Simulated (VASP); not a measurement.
# GaBiSe4 (Cmmm) in VASP: notebook

GaBiSe4 is run at these levels: PBE; tasks: single point.

All numbers are computed with VASP 6.6.1; they aren't measurements. Logs are shortened: lines on timing, memory, paths and dates and some standing lists are left out, and cuts for length are marked.

### Step 1. The cell of the first run

The structure is orthorhombic, space group Cmmm (No. 65). The conventional cell has a = 5.826 Å, b = 9.462 Å, c = 5.069 Å, α = 90.00°, β = 90.00°, γ = 90.00°. Within 3.7 Å of Ga (site symmetry mmm) lie 8 Se at 2.78 to 2.98 Å. Bi (site symmetry mmm) has 14 Se at 3.16 to 3.76 Å and 4 Ga at 3.86 Å within 4.2 Å. Se (site symmetry m2m) has 2 Ga at 2.98 Å and 7 Se at 3.03 to 3.32 Å and 3 Bi at 3.16 to 3.31 Å within 3.9 Å. Within 3.8 Å of Se (site symmetry 2/m) lie 2 Ga at 2.78 Å and 6 Se at 2.91 to 3.03 Å and 4 Bi at 3.76 Å.

The cell was generated, and may not be a known phase.

### Step 2. Single point, PBE

Contents of INCAR:

```
PREC = Accurate
ENCUT = 500
EDIFF = 1E-6
ISMEAR = 0
SIGMA = 0.15
LREAL = False
LASPH = True
NELM = 120
ALGO = Normal
ISIF = 2
LWAVE = False
LCHARG = False
GGA = PE
NBANDS = 35
GGA_COMPAT = False
```

Contents of KPOINTS:

```
Automatic mesh
0
Gamma
  2 2 3
```

Contents of POSCAR:

```
GaBiSe4
1.0
    2.9130567020     -4.7309841730      0.0000000000
    2.9130567020      4.7309841730      0.0000000000
    0.0000000000      0.0000000000      5.0693427411
Ga Bi Se
1 1 4
Direct
    0.5000000000      0.5000000000      0.5000000000
    0.0000000000      0.0000000000      0.0000000000
    0.3342421309      0.6657578691      0.0000000000
    0.6657578691      0.3342421309      0.0000000000
    0.5000000000      0.0000000000      0.5000000000
    0.0000000000      0.5000000000      0.5000000000
```

Potentials or basis: VASP PAW PBE potentials, release 64 (Ga_d, Bi_d, Se).

The run is started by

```
$ cat potpaw_PBE.64/Ga_d/POTCAR potpaw_PBE.64/Bi_d/POTCAR potpaw_PBE.64/Se/POTCAR > POTCAR
$ mpirun -np 1 vasp_std > vasp.out
```

OUTCAR:

```text
PREC = Accurate
   ENCUT = 500
   EDIFF = 1E-6
   ISMEAR = 0
   LREAL = False
   LASPH = True
   NELM = 120
   ISIF = 2
   GGA = PE

 ion  position               nearest neighbor table
   1  0.500  0.500  0.500-   5 2.78   6 2.78   5 2.78   6 2.78
   2  0.000  0.000  0.000-   3 3.16   4 3.16   4 3.31   3 3.31   4 3.31   3 3.31
   3  0.334  0.666  0.000-   2 3.16   2 3.31   2 3.31
   4  0.666  0.334  0.000-   2 3.16   2 3.31   2 3.31
   5  0.500  0.000  0.500-   1 2.78   1 2.78
   6  0.000  0.500  0.500-   1 2.78   1 2.78

  LATTYP: Found a base centered orthorhombic cell.
 ALAT       =     5.8261134040
 B/A-ratio  =     1.6240618213
 C/A-ratio  =     0.8701071177

  Lattice vectors:

 A1 = (   2.9130567020,  -4.7309841730,   0.0000000000)
 A2 = (   2.9130567020,   4.7309841730,   0.0000000000)
 A3 = (   0.0000000000,   0.0000000000,   5.0693427411)

Analysis of symmetry for initial positions (statically):
=====================================================================
 Subroutine PRICEL returns:
 Original cell was already a primitive cell.

 Routine SETGRP: Setting up the symmetry group for a
 base centered orthorhombic supercell.

 Subroutine GETGRP returns: Found  8 space group operations
 (whereof  8 operations were pure point group operations)
 out of a pool of  8 trial point group operations.

The static configuration has the point symmetry D_2h.

Analysis of symmetry for dynamics (positions and initial velocities):
=====================================================================
 Subroutine PRICEL returns:
 Original cell was already a primitive cell.

 Routine SETGRP: Setting up the symmetry group for a
 base centered orthorhombic supercell.

 Subroutine GETGRP returns: Found  8 space group operations
 (whereof  8 operations were pure point group operations)
 out of a pool of  8 trial point group operations.

The dynamic configuration has the point symmetry D_2h.

 Subroutine INISYM returns: Found  8 space group operations
 (whereof  8 operations are pure point group operations),
 and found     1 'primitive' translations

----------------------------------------------------------------------------------------

                                     Primitive cell

  volume of cell :     139.7276

  direct lattice vectors                    reciprocal lattice vectors
     2.913056702 -4.730984173  0.000000000     0.171641012 -0.105686255  0.000000000
     2.913056702  4.730984173  0.000000000     0.171641012  0.105686255  0.000000000
     0.000000000  0.000000000  5.069342741     0.000000000  0.000000000  0.197264231

  length of vectors
     5.555907720  5.555907720  5.069342741     0.201569396  0.201569396  0.197264231

  position of ions in fractional coordinates (direct lattice)
     0.500000000  0.500000000  0.500000000
     0.000000000  0.000000000  0.000000000
     0.334242131  0.665757869  0.000000000
     0.665757869  0.334242131  0.000000000
     0.500000000  1.000000000  0.500000000
     1.000000000  0.500000000  0.500000000

  ion indices of the primitive-cell ions
   primitive index   ion index
                 1           1
                 2           2
                 3           3
                 4           4
                 5           5
                 6           6

----------------------------------------------------------------------------------------

 KPOINTS: Automatic mesh

Automatic generation of k-mesh.
 Grid dimensions read from file:
 generate k-points for:    2    2    3

 Generating k-lattice:

  Cartesian coordinates                     Fractional coordinates (reciprocal lattice)
     0.085820506 -0.052843128  0.000000000     0.500000000 -0.000000000  0.000000000
     0.085820506  0.052843128  0.000000000    -0.000000000  0.500000000  0.000000000
     0.000000000  0.000000000  0.065754744     0.000000000  0.000000000  0.333333333

  Length of vectors
     0.100784698  0.100784698  0.065754744

  Shift w.r.t. Gamma in fractional coordinates (k-lattice)
     0.000000000  0.000000000  0.000000000

 Subroutine IBZKPT returns following result:
 ===========================================

 Found      6 irreducible k-points:

 Following reciprocal coordinates:
            Coordinates               Weight
  0.000000  0.000000  0.000000      1.000000
  0.500000  0.000000  0.000000      2.000000
  0.500000  0.500000  0.000000      1.000000
  0.000000  0.000000  0.333333      2.000000
  0.500000  0.000000  0.333333      4.000000
  0.500000  0.500000  0.333333      2.000000
   k-points           NKPTS =      6   k-points in BZ     NKDIM =      6   number of bands    NBANDS=     35
   number of dos      NEDOS =    301   number of ions     NIONS =      6
   total plane-waves  NPLWV =  70560
   dimension x,y,z NGX =    42 NGY =   42 NGZ =   40
   dimension x,y,z NGXF=    84 NGYF=   84 NGZF=   80
   ions per type =               1   1   4
   NGX,Y,Z   is equivalent  to a cutoff of  12.57, 12.57, 13.12 a.u.
   NGXF,Y,Z  is equivalent  to a cutoff of  25.13, 25.13, 26.24 a.u.
 SYSTEM =  unknown system
   PREC   = accura    normal or accurate (medium, high low for compatibility)
   ISTART =      0    job   : 0-new  1-cont  2-samecut
   ICHARG =      2    charge: 1-file 2-atom 10-const
   ISPIN  =      1    spin polarized calculation?
   LNONCOLLINEAR =      F non collinear calculations
   LSORBIT =      F    spin-orbit coupling
   LASPH  =      T    aspherical Exc in radial PAW
   ENCUT  =  500.0 eV  36.75 Ry    6.06 a.u.  10.13 10.13  9.24*2*pi/ulx,y,z
   NELM   =    120;   NELMIN=  2; NELMDL= -5     # of ELM steps
   EDIFF  = 0.1E-05   stopping-criterion for ELM
   LREAL  =      F    real-space projection
[... 7 lines left out ...]
   TEBEG  =    0.0;   TEEND  =   0.0 temperature during run
   PSTRESS=    0.0 pullay stress
   NELECT =      52.0000    total number of electrons
   NUPDOWN=      -1.0000    fix difference up-down
   EMIN   =  10.00;   EMAX   =-10.00  energy-range for DOS
   EFERMI =   0.00;   METHOD = LEGACY
   ISMEAR =     0;   SIGMA  =   0.15  broadening in eV -4-tet -1-fermi 0-gaus
   EFERMI_NEDOS =   21; number of points for ismear=-14 and -15
   IALGO  =     38    algorithm
   IMIX   =      4    mixing-type and parameters
     AMIX     =   0.40;   BMIX     =  1.00
     AMIX_MAG =   1.60;   BMIX_MAG =  1.00
  volume/ion in A,a.u.               =      23.29       157.15
  Fermi-wavevector in a.u.,A,eV,Ry     =   1.177557  2.225260 18.866387  1.386640
  Thomas-Fermi vector in A             =   2.313901
   LORBIT       =      0    0 simple, 1 ext, 2 COOP (PROOUT), +10 PAW based schemes
   GGA     = PE    functional components
   LHFCALC =     F    Hartree Fock is set to
   AEXX    =    0.0000 exact exchange contribution
   IVDW    =     0    specifies the selected vdW correction
   LEPSILON=     F    determine dielectric tensor
   LRPA    =     F    only Hartree local field effects (RPA)
 non-spin polarized calculation
 Gauss-broadening in eV      SIGMA  =   0.15
  energy-cutoff  :      500.00
  volume of cell :      139.73
 maximum number of plane-waves:      3562
 NGX is ok and might be reduce to    42

 number of electron      52.0000012 magnetization

 Free energy of the ion-electron system (eV)
  ---------------------------------------------------
  ext. energy  EPLUGINS =         0.00000000
  ---------------------------------------------------
  free energy    TOTEN  =       -18.81647525 eV

  energy without entropy =      -18.78637191  energy(sigma->0) =      -18.80142358

 E-fermi :   5.4995     XC(G=0): -10.2030

 val. band max:        5.4660023249   @ k =   0.5000   0.5000   0.3333
 cond. band min:       5.6915232171   @ k =   0.5000   0.0000   0.0000
 fundamental gap:      0.2255208922
 Fermi energy:         5.4994852179

 k-point     1 :       0.0000    0.0000    0.0000
  band No.  band energies     occupation
      1     -18.0427      2.00000
      2     -18.0419      2.00000
      3     -18.0052      2.00000
      4     -17.9932      2.00000
      5     -17.9836      2.00000
      6      -9.9006      2.00000
[... 27 lines left out ...]
     34      10.7663      0.00000
     35      10.7964      0.00000

 k-point     2 :       0.5000    0.0000    0.0000
  band No.  band energies     occupation
      1     -18.0432      2.00000
      2     -18.0411      2.00000
      3     -18.0054      2.00000
      4     -17.9934      2.00000
      5     -17.9824      2.00000
      6      -9.5490      2.00000
[... 27 lines left out ...]
     34      11.1931      0.00000
     35      12.5668      0.00000

 k-point     3 :       0.5000    0.5000    0.0000
  band No.  band energies     occupation
      1     -18.0433      2.00000
      2     -18.0413      2.00000
      3     -18.0053      2.00000
      4     -17.9936      2.00000
      5     -17.9821      2.00000
      6      -9.4549      2.00000
[... 27 lines left out ...]
     34      10.3035      0.00000
     35      12.2400      0.00000

 k-point     4 :       0.0000    0.0000    0.3333
  band No.  band energies     occupation
      1     -18.0426      2.00000
      2     -18.0419      2.00000
      3     -18.0056      2.00000
      4     -17.9936      2.00000
      5     -17.9823      2.00000
      6      -9.6158      2.00000
[... 27 lines left out ...]
     34      12.1885      0.00000
     35      12.8826      0.00000

 k-point     5 :       0.5000    0.0000    0.3333
  band No.  band energies     occupation
      1     -18.0431      2.00000
      2     -18.0411      2.00000
      3     -18.0058      2.00000
      4     -17.9939      2.00000
      5     -17.9811      2.00000
      6      -9.5229      2.00000
[... 27 lines left out ...]
     34      11.9002      0.00000
     35      12.4585      0.00000

 k-point     6 :       0.5000    0.5000    0.3333
  band No.  band energies     occupation
      1     -18.0432      2.00000
      2     -18.0412      2.00000
      3     -18.0057      2.00000
      4     -17.9942      2.00000
      5     -17.9807      2.00000
      6      -9.4546      2.00000
[... 27 lines left out ...]
     34       9.7839      0.00000
     35      12.4023      0.00000

------------------------ aborting loop because EDIFF is reached ----------------------------------------

  FORCE on cell =-STRESS in cart. coord.  units (eV):
  Direction    XX          YY          ZZ          XY          YZ          ZX
  --------------------------------------------------------------------------------------
  -------------------------------------------------------------------------------------
  Total        0.3981078      0.3334630     -0.1609290      0.0000000      0.0000000      0.0000000
  in kB        4.5648783      3.8236328     -1.8452820      0.0000000      0.0000000      0.0000000
  external PRESSURE =       2.1810764 kB  Pullay stress =       0.0000000 kB

 VOLUME and BASIS-vectors are now :
 -----------------------------------------------------------------------------
  energy-cutoff  :      500.00
  volume of cell :      139.73
      direct lattice vectors                 reciprocal lattice vectors
     2.913056702 -4.730984173  0.000000000     0.171641012 -0.105686255  0.000000000
     2.913056702  4.730984173  0.000000000     0.171641012  0.105686255  0.000000000
     0.000000000  0.000000000  5.069342741     0.000000000  0.000000000  0.197264231

 POSITION                                       TOTAL-FORCE (eV/Angst)
 -----------------------------------------------------------------------------------
      2.91306      0.00000      2.53467         0.000000      0.000000      0.000000
      0.00000      0.00000      0.00000        -0.000000      0.000000      0.000000
      2.91306      1.56840      0.00000        -0.000000      0.070282     -0.000000
      2.91306     -1.56840      0.00000        -0.000000     -0.070282      0.000000
      1.45653     -2.36549      2.53467        -0.000000      0.000000      0.000000
      1.45653      2.36549      2.53467        -0.000000      0.000000      0.000000
 -----------------------------------------------------------------------------------
    total drift:                               -0.000000     -0.000000     -0.000000

  FREE ENERGIE OF THE ION-ELECTRON SYSTEM (eV)
  ---------------------------------------------------
  free  energy   TOTEN  =       -18.8164752470 eV

  energy  without entropy=      -18.7863719107  energy(sigma->0) =      -18.80142358
```

It took 24 s on 1 thread of Intel Xeon 8481C, shared host; peak memory 0.26 GiB.

What came out:

```yaml
Free_energy: -18.8165 eV
Pressure: 0.2 GPa
Largest_force: 0.070 eV/Å
Band_gap_on_the_k_mesh: zero (bands 26 and 27 overlap by 0.76 eV)
```

Forces on the atoms (eV/Å):
```
Ga   0.000  0.000  0.000
Bi   0.000  0.000  0.000
Se   0.000  0.070  0.000
Se   0.000 -0.070  0.000
Se   0.000  0.000  0.000
Se   0.000  0.000  0.000
```

Stress tensor (GPa, compression positive):
```
 0.46  0.00  0.00
 0.00  0.38  0.00
 0.00  0.00 -0.18
```

Levels at points of the mesh, in eV from the Fermi level:
```
           k point  band 22  band 23  band 24  band 25  band 26  band 27  band 28  band 29  band 30  band 31
(0.00, 0.00, 0.00)    -2.22    -1.96    -1.87    -1.56    -1.26     0.26     0.52     1.29     3.16     3.21
(0.50, 0.00, 0.00)    -2.48    -1.68    -1.53    -0.62    -0.48    -0.46     0.19     0.92     1.28     2.28
(0.50, 0.50, 0.00)    -2.27    -2.26    -2.08    -0.78     0.31     0.63     1.37     1.56     2.14     2.17
```

Caveat: the k points lie up to 0.63 Å⁻¹ apart, too coarse for converged energies and pressures of a metal; spin-orbit coupling is left out, which moves the levels of the heavy elements.

### Step 3. Single point, PBE

This run uses another cell than the first one, of 26.93 Å³/atom.

Contents of INCAR:

```
SYSTEM = GaBiSe4
PREC     = Accurate       ! precision mode
ENCUT    = 500            ! plane-wave cutoff, eV
EDIFF    = 1E-6           ! SCF threshold, eV
ISMEAR   = 0              ! smearing method
SIGMA    = 0.15           ! smearing width, eV
LREAL    = .FALSE.        ! projectors in reciprocal space
LASPH    = .TRUE.         ! aspherical terms in the spheres
NELM     = 120            ! most SCF steps
ALGO     = Normal         ! electronic algorithm
ISIF     = 2              ! what is computed and relaxed
LWAVE    = .FALSE.        ! write WAVECAR
LCHARG   = .FALSE.        ! write CHGCAR
GGA      = PE             ! functional
NBANDS   = 35             ! bands
GGA_COMPAT= .FALSE.
```

Contents of KPOINTS:

```
regular mesh
0
G
  3 3 2
  0 0 0
```

Contents of POSCAR:

```
GaBiSe4
1.0
    2.7575976611     -4.8474437437      0.0000000000
    2.7575976611      4.8474437437      0.0000000000
    0.0000000000      0.0000000000      6.0439192337
Ga Bi Se
1 1 4
Direct
    0.0000000000      0.0000000000      0.0000000000
    0.5000000000      0.5000000000      0.5000000000
    0.6239964810      0.3760035190      0.0000000000
    0.1261501821      0.8738498179      0.5000000000
    0.8738498179      0.1261501821      0.5000000000
    0.3760035190      0.6239964810      0.0000000000
```

Potentials or basis: VASP PAW PBE potentials, release 64 (Ga_d, Bi_d, Se).

The run is started by

```
$ cat potpaw_PBE.64/Ga_d/POTCAR potpaw_PBE.64/Bi_d/POTCAR potpaw_PBE.64/Se/POTCAR > POTCAR
$ mpirun -np 1 vasp_std > vasp.out
```

OUTCAR:

```text
SYSTEM = GaBiSe4
   PREC = Accurate
   ENCUT = 500
   EDIFF = 1E-6
   ISMEAR = 0
   LREAL = .FALSE.
   LASPH = .TRUE.
   NELM = 120
   ISIF = 2
   GGA = PE

 ion  position               nearest neighbor table
   1  0.000  0.000  0.000-
   2  0.500  0.500  0.500-   4 3.02   5 3.02   4 3.02   5 3.02   3 3.25   6 3.25   3 3.25   6 3.25

   3  0.624  0.376  0.000-   6 2.40   2 3.25   2 3.25
   4  0.126  0.874  0.500-   5 2.45   2 3.02   2 3.02
   5  0.874  0.126  0.500-   4 2.45   2 3.02   2 3.02
   6  0.376  0.624  0.000-   3 2.40   2 3.25   2 3.25

  LATTYP: Found a base centered orthorhombic cell.
 ALAT       =     5.5151953222
 B/A-ratio  =     1.7578502521
 C/A-ratio  =     1.0958667609

  Lattice vectors:

 A1 = (   2.7575976611,  -4.8474437437,   0.0000000000)
 A2 = (   2.7575976611,   4.8474437437,   0.0000000000)
 A3 = (   0.0000000000,   0.0000000000,   6.0439192337)

Analysis of symmetry for initial positions (statically):
=====================================================================
 Subroutine PRICEL returns:
[... 166 lines left out ...]
 cond. band min:       3.8936900970   @ k =  -0.3333   0.3333   0.0000
 fundamental gap:      0.0409546297
 Fermi energy:         3.8681815290

 k-point     1 :       0.0000    0.0000    0.0000
  band No.  band energies     occupation
      1     -19.6081      2.00000
      2     -19.5729      2.00000
      3     -19.5545      2.00000
      4     -19.5171      2.00000
      5     -19.4997      2.00000
      6     -11.1481      2.00000
[... 293 lines left out ...]
     34       9.2640      0.00000
     35      10.4879      0.00000

------------------------ aborting loop because EDIFF is reached ----------------------------------------

  FORCE on cell =-STRESS in cart. coord.  units (eV):
  Direction    XX          YY          ZZ          XY          YZ          ZX
  --------------------------------------------------------------------------------------
  -------------------------------------------------------------------------------------
  Total        0.0495599      0.1027512     -0.2416519      0.0000000      0.0000000      0.0000000
  in kB        0.4914156      1.0188383     -2.3961191      0.0000000      0.0000000      0.0000000
  external PRESSURE =      -0.2952884 kB  Pullay stress =       0.0000000 kB

 VOLUME and BASIS-vectors are now :
 -----------------------------------------------------------------------------
  energy-cutoff  :      500.00
  volume of cell :      161.58
      direct lattice vectors                 reciprocal lattice vectors
     2.757597661 -4.847443744  0.000000000     0.181317241 -0.103147149  0.000000000
     2.757597661  4.847443744  0.000000000     0.181317241  0.103147149  0.000000000
     0.000000000  0.000000000  6.043919234     0.000000000  0.000000000  0.165455553

 POSITION                                       TOTAL-FORCE (eV/Angst)
 -----------------------------------------------------------------------------------
      0.00000      0.00000      0.00000         0.000000      0.000000      0.000000
      2.75760      0.00000      3.02196         0.000000     -0.000000      0.000000
      2.75760     -1.20213      0.00000         0.000000     -0.007235      0.000000
      2.75760      3.62443      3.02196         0.000000      0.014739      0.000000
      2.75760     -3.62443      3.02196         0.000000     -0.014739      0.000000
      2.75760      1.20213      0.00000         0.000000      0.007235      0.000000
 -----------------------------------------------------------------------------------
    total drift:                               -0.000000     -0.000000     -0.000000

  FREE ENERGIE OF THE ION-ELECTRON SYSTEM (eV)
  ---------------------------------------------------
  free  energy   TOTEN  =       -20.3883056384 eV

  energy  without entropy=      -20.3141788513  energy(sigma->0) =      -20.35124224
```

It took 55 s on 1 thread of AMD EPYC (Zen 3), shared host; peak memory 0.25 GiB.

What came out:

```
Free energy            : -20.3883 eV
Pressure               : 0.0 GPa
Largest force          : 0.015 eV/Å
Band gap on the k mesh : zero (bands 26 and 27 overlap by 0.67 eV)
```

Forces in eV/Å, atoms in the order of the input:
```
Ga   0.000  0.000  0.000
Bi   0.000  0.000  0.000
Se   0.000 -0.007  0.000
Se   0.000  0.015  0.000
Se   0.000 -0.015  0.000
Se   0.000  0.007  0.000
```

Stress tensor (GPa, compression positive):
```
 0.05  0.00  0.00
 0.00  0.10  0.00
 0.00  0.00 -0.24
```

Caveat: the k points lie up to 0.52 Å⁻¹ apart, too coarse for converged energies and pressures of a metal; spin-orbit coupling is left out, which moves the levels of the heavy elements.

The gap in the log of VASP goes by the Fermi energy; the results here count the filled bands.